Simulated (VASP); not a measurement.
# Rb in VASP: single point with PBE

Aim: the single point of Rb with PBE.

Program: VASP 6.6.1. These are calculated values, not measurements. Logs are shortened: lines on timing, memory, paths and dates and some standing lists are left out, and cuts for length are marked.

### Step 1. The cell of the first run

The cell holds a sublattice, 2 atoms: a = 5.931 Å, b = 5.931 Å, c = 5.931 Å, α = 60.00°, β = 60.00°, γ = 60.00°.

### Step 2. Single point, PBE

INCAR reads:

```
PREC     = Accurate       # precision mode
ENCUT    = 400            # plane-wave cutoff, eV
EDIFF    = 1E-6           # SCF threshold, eV
ISMEAR   = 0              # smearing method
SIGMA    = 0.1            # smearing width, eV
LREAL    = F              # projectors in reciprocal space
LASPH    = T              # aspherical terms in the spheres
NELM     = 120            # most SCF steps
ALGO     = Normal         # electronic algorithm
ISIF     = 2              # what is computed and relaxed
LWAVE    = F              # write WAVECAR
LCHARG   = F              # write CHGCAR
GGA      = PE             # functional
NBANDS   = 16             # bands
GGA_COMPAT= F
```

KPOINTS reads:

```
Automatic mesh
0
Gamma
  6 6 6
```

POSCAR reads:

```
Rb
1.0
    0.0000000000      4.1940520433      4.1940520433
    4.1940520433      0.0000000000      4.1940520433
    4.1940520433      4.1940520433      0.0000000000
Rb
2
Direct
    0.2500000000      0.2500000000      0.2500000000
    0.7500000000      0.7500000000      0.7500000000
```

Potentials or basis: VASP PAW PBE potentials, release 64 (Rb_sv).

The run is started by

```bash
$ cat potpaw_PBE.64/Rb_sv/POTCAR > POTCAR
$ mpirun -np 1 vasp_std > vasp.out
```

OUTCAR:

```text
PREC = Accurate
   ENCUT = 400
   EDIFF = 1E-6
   ISMEAR = 0
   LREAL = F
   LASPH = T
   NELM = 120
   ISIF = 2
   GGA = PE

 ion  position               nearest neighbor table
   1  0.250  0.250  0.250-   2 4.19   2 4.19   2 4.19   2 4.19   2 4.19   2 4.19
   2  0.750  0.750  0.750-   1 4.19   1 4.19   1 4.19   1 4.19   1 4.19   1 4.19

  LATTYP: Found a face centered cubic cell.
 ALAT       =     8.3881040866

  Lattice vectors:

 A1 = (   0.0000000000,   4.1940520433,   4.1940520433)
 A2 = (   4.1940520433,   0.0000000000,   4.1940520433)
 A3 = (   4.1940520433,   4.1940520433,   0.0000000000)

Analysis of symmetry for initial positions (statically):
=====================================================================
 Subroutine PRICEL returns following result:

  LATTYP: Found a simple cubic cell.
 ALAT       =     4.1940520433

  Lattice vectors:

 A1 = (  -4.1940520433,   0.0000000000,   0.0000000000)
 A2 = (   0.0000000000,   0.0000000000,   4.1940520433)
 A3 = (   0.0000000000,   4.1940520433,   0.0000000000)

   2 primitive cells build up your supercell.

 Routine SETGRP: Setting up the symmetry group for a
 face centered cubic supercell.

 Subroutine GETGRP returns: Found 48 space group operations
 (whereof 48 operations were pure point group operations)
 out of a pool of 48 trial point group operations.

The static configuration has the point symmetry O_h .

Analysis of symmetry for dynamics (positions and initial velocities):
=====================================================================
 Subroutine PRICEL returns following result:

  LATTYP: Found a simple cubic cell.
 ALAT       =     4.1940520433

  Lattice vectors:

 A1 = (  -4.1940520433,   0.0000000000,   0.0000000000)
 A2 = (   0.0000000000,   0.0000000000,   4.1940520433)
 A3 = (   0.0000000000,   4.1940520433,   0.0000000000)

   2 primitive cells build up your supercell.

 Routine SETGRP: Setting up the symmetry group for a
 face centered cubic supercell.

 Subroutine GETGRP returns: Found 48 space group operations
 (whereof 48 operations were pure point group operations)
 out of a pool of 48 trial point group operations.

The dynamic configuration has the point symmetry O_h .

 Subroutine INISYM returns: Found 48 space group operations
 (whereof 48 operations are pure point group operations),
 and found     2 'primitive' translations

----------------------------------------------------------------------------------------

                                     Primitive cell

  volume of cell :      73.7737

  direct lattice vectors                    reciprocal lattice vectors
    -4.194052043  0.000000000  0.000000000    -0.238432902  0.000000000  0.000000000
     0.000000000  0.000000000  4.194052043     0.000000000  0.000000000  0.238432902
     0.000000000  4.194052043  0.000000000     0.000000000  0.238432902  0.000000000

  length of vectors
     4.194052043  4.194052043  4.194052043     0.238432902  0.238432902  0.238432902

  position of ions in fractional coordinates (direct lattice)
     0.500000000  0.500000000  0.500000000

  ion indices of the primitive-cell ions
   primitive index   ion index
                 1           1

----------------------------------------------------------------------------------------

 KPOINTS: Automatic mesh

Automatic generation of k-mesh.
 Grid dimensions read from file:
 generate k-points for:    6    6    6

 Generating k-lattice:

  Cartesian coordinates                     Fractional coordinates (reciprocal lattice)
    -0.019869409  0.019869409  0.019869409     0.166666667  0.000000000  0.000000000
     0.019869409 -0.019869409  0.019869409     0.000000000  0.166666667  0.000000000
     0.019869409  0.019869409 -0.019869409     0.000000000  0.000000000  0.166666667

  Length of vectors
     0.034414825  0.034414825  0.034414825

  Shift w.r.t. Gamma in fractional coordinates (k-lattice)
     0.000000000  0.000000000  0.000000000

 Subroutine IBZKPT returns following result:
 ===========================================

 Found     16 irreducible k-points:

 Following reciprocal coordinates:
            Coordinates               Weight
  0.000000  0.000000  0.000000      1.000000
  0.166667  0.000000  0.000000      8.000000
  0.333333  0.000000  0.000000      8.000000
  0.500000  0.000000  0.000000      4.000000
  0.166667  0.166667  0.000000      6.000000
  0.333333  0.166667  0.000000     24.000000
[... 8 lines left out ...]
 -0.333333  0.333333  0.166667     24.000000
 -0.333333  0.500000  0.166667     12.000000
   k-points           NKPTS =     16   k-points in BZ     NKDIM =     16   number of bands    NBANDS=     16
   number of dos      NEDOS =    301   number of ions     NIONS =      2
   total plane-waves  NPLWV =  64000
   dimension x,y,z NGX =    40 NGY =   40 NGZ =   40
   dimension x,y,z NGXF=    80 NGYF=   80 NGZF=   80
   ions per type =               2
   NGX,Y,Z   is equivalent  to a cutoff of  11.21, 11.21, 11.21 a.u.
   NGXF,Y,Z  is equivalent  to a cutoff of  22.42, 22.42, 22.42 a.u.
 SYSTEM =  unknown system
   PREC   = accura    normal or accurate (medium, high low for compatibility)
   ISTART =      0    job   : 0-new  1-cont  2-samecut
   ICHARG =      2    charge: 1-file 2-atom 10-const
   ISPIN  =      1    spin polarized calculation?
   LNONCOLLINEAR =      F non collinear calculations
   LSORBIT =      F    spin-orbit coupling
   LASPH  =      T    aspherical Exc in radial PAW
   ENCUT  =  400.0 eV  29.40 Ry    5.42 a.u.   9.67  9.67  9.67*2*pi/ulx,y,z
   NELM   =    120;   NELMIN=  2; NELMDL= -5     # of ELM steps
   EDIFF  = 0.1E-05   stopping-criterion for ELM
   LREAL  =      F    real-space projection
   EDIFFG = 0.1E-04   stopping-criterion for IOM
   NSW    =      0    number of steps for IOM
   IBRION =     -1    ionic relax: 0-MD 1-quasi-New 2-CG
   NFREE  =      0    steps in history (QN), initial steepest desc. (CG)
   ISIF   =      2    stress and relaxation
   ISYM   =      2    0-nonsym 1-usesym 2-fastsym
   POTIM  = 0.5000    time-step for ionic-motion
   TEBEG  =    0.0;   TEEND  =   0.0 temperature during run
   PSTRESS=    0.0 pullay stress
   NELECT =      18.0000    total number of electrons
   NUPDOWN=      -1.0000    fix difference up-down
   EMIN   =  10.00;   EMAX   =-10.00  energy-range for DOS
   EFERMI =   0.00;   METHOD = LEGACY
   ISMEAR =     0;   SIGMA  =   0.10  broadening in eV -4-tet -1-fermi 0-gaus
   EFERMI_NEDOS =   21; number of points for ismear=-14 and -15
   IALGO  =     38    algorithm
   IMIX   =      4    mixing-type and parameters
     AMIX     =   0.40;   BMIX     =  1.00
     AMIX_MAG =   1.60;   BMIX_MAG =  1.00
  volume/ion in A,a.u.               =      73.77       497.85
  Fermi-wavevector in a.u.,A,eV,Ry     =   0.811936  1.534337  8.969508  0.659240
  Thomas-Fermi vector in A             =   1.921387
   LORBIT       =      0    0 simple, 1 ext, 2 COOP (PROOUT), +10 PAW based schemes
   GGA     = PE    functional components
   LHFCALC =     F    Hartree Fock is set to
   AEXX    =    0.0000 exact exchange contribution
   IVDW    =     0    specifies the selected vdW correction
   LEPSILON=     F    determine dielectric tensor
   LRPA    =     F    only Hartree local field effects (RPA)
 non-spin polarized calculation
 Gauss-broadening in eV      SIGMA  =   0.10
  energy-cutoff  :      400.00
  volume of cell :      147.55
 maximum number of plane-waves:      2733
 NGX is ok and might be reduce to    40
   NGX = 19   NGY = 19   NGZ = 19

 number of electron      17.9999999 magnetization

 Free energy of the ion-electron system (eV)
  ---------------------------------------------------
  ext. energy  EPLUGINS =         0.00000000
  ---------------------------------------------------
  free energy    TOTEN  =        -1.53638395 eV

  energy without entropy =       -1.51792098  energy(sigma->0) =       -1.52715247

 E-fermi :   0.6104     XC(G=0):  -5.9940

 val. band max:        0.6098480249   @ k =  -0.3333   0.3333   0.1667
 cond. band min:       0.6416952500   @ k =   0.5000   0.1667   0.0000
 fundamental gap:      0.0318472251
 Fermi energy:         0.6103975657

 k-point     1 :       0.0000    0.0000    0.0000
  band No.  band energies     occupation
      1     -28.4752      2.00000
      2     -28.4303      2.00000
      3     -12.6533      2.00000
      4     -12.6533      2.00000
      5     -12.6533      2.00000
      6     -12.4447      2.00000
[... 8 lines left out ...]
     15       4.4787      0.00000
     16       5.9406      0.00000

 k-point     2 :       0.1667    0.0000    0.0000
  band No.  band energies     occupation
      1     -28.4721      2.00000
      2     -28.4332      2.00000
      3     -12.6438      2.00000
      4     -12.6406      2.00000
      5     -12.6406      2.00000
      6     -12.4641      2.00000
[... 8 lines left out ...]
     15       4.9867      0.00000
     16       5.3791      0.00000

 k-point     3 :       0.3333    0.0000    0.0000
  band No.  band energies     occupation
      1     -28.4638      2.00000
      2     -28.4413      2.00000
      3     -12.6150      2.00000
      4     -12.6049      2.00000
      5     -12.6049      2.00000
      6     -12.5125      2.00000
[... 8 lines left out ...]
     15       4.1560      0.00000
     16       4.6613      0.00000

 k-point     4 :       0.5000    0.0000    0.0000
  band No.  band energies     occupation
      1     -28.4525      2.00000
      2     -28.4525      2.00000
      3     -12.5686      2.00000
      4     -12.5686      2.00000
      5     -12.5541      2.00000
      6     -12.5541      2.00000
[... 8 lines left out ...]
     15       4.0068      0.00000
     16       4.0068      0.00000
[... 172 lines left out ...]
 k-point    14 :       0.5000    0.3333    0.1667
  band No.  band energies     occupation
      1     -28.4599      2.00000
      2     -28.4450      2.00000
      3     -12.6924      2.00000
      4     -12.6547      2.00000
      5     -12.6168      2.00000
      6     -12.4967      2.00000
[... 8 lines left out ...]
     15       3.9611      0.00000
     16       4.6008      0.00000

 k-point    15 :      -0.3333    0.3333    0.1667
  band No.  band energies     occupation
      1     -28.4524      2.00000
      2     -28.4524      2.00000
      3     -12.6922      2.00000
      4     -12.6922      2.00000
      5     -12.5583      2.00000
      6     -12.5583      2.00000
[... 8 lines left out ...]
     15       4.1394      0.00000
     16       4.1394      0.00000

 k-point    16 :      -0.3333    0.5000    0.1667
  band No.  band energies     occupation
      1     -28.4561      2.00000
      2     -28.4486      2.00000
      3     -12.7234      2.00000
      4     -12.7022      2.00000
      5     -12.6255      2.00000
      6     -12.4892      2.00000
[... 8 lines left out ...]
     15       3.7790      0.00000
     16       4.3315      0.00000

------------------------ aborting loop because EDIFF is reached ----------------------------------------

  FORCE on cell =-STRESS in cart. coord.  units (eV):
  Direction    XX          YY          ZZ          XY          YZ          ZX
  --------------------------------------------------------------------------------------
  -------------------------------------------------------------------------------------
  Total        0.9930081      0.9930081      0.9930081      0.0000000     -0.0000000      0.0000000
  in kB       10.7828100     10.7828100     10.7828100      0.0000000     -0.0000000      0.0000000
  external PRESSURE =      10.7828100 kB  Pullay stress =       0.0000000 kB

 VOLUME and BASIS-vectors are now :
 -----------------------------------------------------------------------------
  energy-cutoff  :      400.00
  volume of cell :      147.55
      direct lattice vectors                 reciprocal lattice vectors
     0.000000000  4.194052043  4.194052043    -0.119216451  0.119216451  0.119216451
     4.194052043  0.000000000  4.194052043     0.119216451 -0.119216451  0.119216451
     4.194052043  4.194052043  0.000000000     0.119216451  0.119216451 -0.119216451

 POSITION                                       TOTAL-FORCE (eV/Angst)
 -----------------------------------------------------------------------------------
      2.09703      2.09703      2.09703        -0.000000     -0.000000     -0.000000
      6.29108      6.29108      6.29108         0.000000      0.000000      0.000000
 -----------------------------------------------------------------------------------
    total drift:                                0.000000     -0.000000      0.000000

  FREE ENERGIE OF THE ION-ELECTRON SYSTEM (eV)
  ---------------------------------------------------
  free  energy   TOTEN  =        -1.5363839490 eV

  energy  without entropy=       -1.5179209827  energy(sigma->0) =       -1.52715247
```

It took 33 s on 1 thread of Intel Xeon 8259CL, shared host; peak memory 0.23 GiB.

What came out:

* Free energy: -1.5364 eV
* Pressure: 1.1 GPa
* Band gap on the k mesh: zero (bands 9 and 10 overlap by 0.62 eV)
